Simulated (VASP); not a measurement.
Input of a VASP 6.6.1 run:

INCAR

```
SYSTEM = Ga4AsP3
PREC = Accurate
ENCUT = 520
EDIFF = 1E-6
ISMEAR = -1
SIGMA = 0.02
LREAL = .False.
LASPH = .True.
NELM = 60
ALGO = Normal
ISIF = 2
LWAVE = .False.
LCHARG = .False.
GGA = PE
NBANDS = 46
```

The input KPOINTS:

```
regular mesh
0
Gamma
  12 12 2
  0 0 0
```

The input POSCAR:

```
Ga4AsP3
1.0
    3.8791059595      0.0000000000      0.0000000000
   -1.9395529798      3.3594043049      0.0000000000
    0.0000000000      0.0000000000     12.8007804358
P As Ga
3 1 4
Direct
    0.6666666667      0.3333333333     -0.0033836958
    0.6666666667      0.3333333333      0.5030265244
    0.3333333333      0.6666666667      0.7497448543
    0.3333333333      0.6666666667      0.2492323969
    0.6666666667      0.3333333333      0.8112019483
    0.6666666667      0.3333333333      0.3182382251
    0.3333333333      0.6666666667      0.5644023799
    0.3333333333      0.6666666667      0.0575373670
```

Potentials or basis: VASP PAW PBE potentials, release 64 (P, As, Ga_d).

The run is started by

```sh
$ cat potpaw_PBE.64/P/POTCAR potpaw_PBE.64/As/POTCAR potpaw_PBE.64/Ga_d/POTCAR > POTCAR
$ mpirun -np 1 vasp_std > vasp.out
```

Question: What does it give for the band gap on the k mesh?

Answer: 1.02 eV.

Question: Predict the pressure.

Answer: 2.6 GPa.

Question: Predict the largest force.

Answer: 0.083 eV/Å.

Forces on the atoms (eV/Å):
```
P    0.000  0.000 -0.003
P    0.000  0.000  0.017
P    0.000  0.000  0.009
As   0.000  0.000 -0.039
Ga   0.000  0.000 -0.010
Ga   0.000  0.000  0.083
Ga   0.000  0.000 -0.004
Ga   0.000  0.000 -0.054
```

A k mesh can miss the band edges.

Cost: the PBE single point behind this (8 atoms in its input) took 5 min (wall time) on one MPI rank of Intel Xeon (Emerald Rapids). The host was shared with other jobs, which can slow a run.
